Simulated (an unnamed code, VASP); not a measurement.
# Two plane-wave programs on SiW3

```
Si W
1.0
    -2.57720    2.57720    2.61585
     2.57720   -2.57720    2.61585
     2.57720    2.57720   -2.61585
Si W
1 3
Direct
  0.00000 0.00000 0.00000
  0.50000 0.50000 0.00000
  0.50000 0.00000 0.50000
  0.00000 0.50000 0.50000
```

Change from the starting cell: strain +0.0150 x Voigt [0, 0, 1, 0, 0, 0], atoms carried along.

Alike in both runs: task single point; functional PBEsol; k mesh 14 × 14 × 14; occupations gaussian, width 0.15 eV; no spin polarisation.

|  | VASP | unnamed code |
| --- | --- | --- |
| version | VASP 6.6.1 | unnamed code |
| potentials or method | VASP PAW PBE potentials, release 64 (Si, W_sv) | scalar-relativistic, plane waves, PAW |
| plane-wave cutoff (eV) | 520 | 420 |
| valence electrons in the cell | 46 | 46 |

|  | VASP | unnamed code | unnamed code less VASP |
| --- | --- | --- | --- |
| gap on the k mesh at the Fermi level (eV) | none | none | - |
| pressure (GPa) | -2.4 | -2.8 | -0.47 |
| traceless stress, the component that is largest in VASP (GPa) | -3.24 | -3.17 | +0.070 |

VASP's potentials were made for PBE, not for PBEsol. A gap of «none» marks a metal or a gap that the smearing closes. With one functional, cell and mesh, what is left measures potentials, basis and numerics.

Spin-orbit coupling is off throughout.

Run times:

|  | VASP | unnamed code |
| --- | --- | --- |
| wall time | not given | 32 s |
| run on | 1 core | 1 thread |
| processor | Intel Xeon 6975P-C (Granite Rapids) | Intel Xeon Platinum 8259CL (Skylake/Cascade Lake) |
| launch command | `mpirun -np 1 vasp_std > vasp.out` | `dft run input.yaml --threads 1 --pin off --max-ram 2560MiB --backend cpu --events-out ev --progress --plain --runs-dir out` |

Each time is that of a single run on a shared host, so it is rough. A run may also have computed things that aren't shown. The unnamed code was a development build. These times show the scale of the cost.
